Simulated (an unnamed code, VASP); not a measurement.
One calculation of HCl, two programs

```
H Cl
1.0
     0.00000    2.73750    2.60062
     2.73750    0.00000    2.60062
     2.73750    2.73750    0.00000
H Cl
1 1
Direct
  0.00000 0.00000 0.00000
  0.50000 0.50000 0.50000
```

Change from the starting cell: strain +0.000 along x and y, -0.050 along z, atoms carried along.

Alike in both runs: task single point; functional LDA; k mesh 16 × 16 × 16; occupations gaussian, width 0.15 eV; no spin polarisation.

```csv
,VASP,unnamed code
version,VASP 6.6.1,unnamed code
potentials or method,"VASP PAW LDA potentials, release 64 (H, Cl)","scalar-relativistic, plane waves, PAW"
plane-wave cutoff (eV),520,420
valence electrons in the cell,8,8
```

The unnamed code gave:

* gap on the k mesh at the Fermi level (eV): none
* pressure (GPa): -11.7
* traceless stress, the component that is largest in VASP (GPa): -2.86

**Question.** What did VASP give for the same quantities?

**Answer.** gap on the k mesh at the Fermi level (eV): none; pressure (GPa): -11.8; traceless stress, the component that is largest in VASP (GPa): -2.86.

LDA's correlation is that of Perdew and Zunger in VASP and of Perdew and Wang (1992) in the unnamed code. A gap of «none» marks a metal or a gap that the smearing closes.
